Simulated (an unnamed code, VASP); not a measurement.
## Two plane-wave programs on TaN

```
Ta N
1.0
     3.05000    0.00000    0.00000
    -1.52500    2.64138    0.00000
     0.00000    0.00000    4.94000
Ta N
2 2
Direct
  0.33333 0.66667 0.00000
  0.66667 0.33333 0.50000
  0.33333 0.66667 0.38500
  0.66667 0.33333 0.88500
```

Alike in both runs: task single point; functional LDA; k mesh 7 × 7 × 4; occupations gaussian, width 0.05 eV; non-collinear spin, spin-orbit coupling; Hubbard terms Ta d U = 7.0 eV, J = 0.9 eV.

|  | VASP | unnamed code |
| --- | --- | --- |
| version | VASP 6.6.1 | unnamed code |
| potentials or method | VASP PAW LDA potentials, release 64 (Ta_pv, N) | plane waves, PAW |
| plane-wave cutoff (eV) | 520 | 420 |
| valence electrons in the cell | 32 | 36 |

```csv
,VASP,unnamed code,unnamed code less VASP
rms of the force components (eV/Å),1.386,1.289,-0.0974
net moment per atom (μB),0.00,0.05,+0.049
```

LDA's correlation is that of Perdew and Zunger in VASP and of Perdew and Wang (1992) in the unnamed code. The programs project onto different local orbitals, so the same U acts differently, and such runs can settle in different states. Atom by atom the forces differ by 0.097 eV/Å (rms over components). VASP's potentials hold 32 valence electrons a cell and the unnamed code's 36, so a difference there can come from the potentials and not from the codes. The unnamed code's warnings: filled band counts differ across k points, seeded moment not kept, stress scf threshold loose.

Cost of the runs:

|  | VASP | unnamed code |
| --- | --- | --- |
| wall time | not given | 54 s |
| run on | 1 core | 4 threads |
| processor | Intel Xeon 6975P-C (Granite Rapids) | Intel Xeon Platinum 8488C (Sapphire Rapids) |
| launch command | `mpirun -np 1 vasp_ncl > vasp.out` | `dft run input.yaml --threads 4 --pin off --max-ram 6144MiB --backend cpu --events-out ev --progress --plain --runs-dir out` |

Each time is that of a single run on a shared host, so it is rough. A time includes anything else that the run computed. The unnamed code was a development build. These times show the scale of the cost.
